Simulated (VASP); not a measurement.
C: single point with PBE

C:

```
CELL_PARAMETERS angstrom
0.00000 2.06849 2.06849
2.06849 0.00000 2.06849
2.06849 2.06849 0.00000
ATOMIC_POSITIONS crystal
C 0.00000 0.00000 0.00000
C 0.75000 0.75000 0.75000
C 0.25000 0.25000 0.25000
```

The cell was generated, and may not be a known phase.

| Property | Result |
| --- | --- |
| Program | VASP 6.6.1 |
| Task | single point |
| Functional | PBE |
| Potentials or basis | VASP PAW PBE potentials, release 64 (C) |
| Cutoff | 600 eV |
| k mesh | 8 × 8 × 8 |
| Occupations | gaussian, width 0.1 eV |
| Spin | no spin polarisation |
| Dipole correction | no |
| Further INCAR settings | ALGO = Normal; EDIFF = 1e-06; NBANDS = 13 |

* Pressure: 32.9 GPa
* Band gap on the k mesh: zero (bands 6 and 7 overlap by 5.19 eV)

Levels at points of the mesh, in eV from the Fermi level:
| k point | band 2 | band 3 | band 4 | band 5 | band 6 | band 7 | band 8 | band 9 | band 10 | band 11 |
| --- | --- | --- | --- | --- | --- | --- | --- | --- | --- | --- |
| (0.00, 0.00, 0.00) | -3.92 | -3.92 | -3.92 | -3.62 | -3.62 | -3.62 | -1.64 | 2.44 | 5.44 | 5.44 |
| (0.50, 0.00, 0.00) | -16.60 | -6.76 | -6.76 | -3.35 | -2.19 | -2.19 | 1.53 | 7.57 | 7.77 | 7.77 |
| (0.50, 0.50, 0.00) | -15.97 | -10.32 | -10.32 | -8.17 | -1.82 | 5.23 | 5.23 | 7.21 | 8.29 | 8.49 |

Wall time 9.2 s on 1 thread of Intel Xeon 8481C, with other jobs on the host, peak memory 0.13 GiB.

Caveat: the cell stands under pressure.
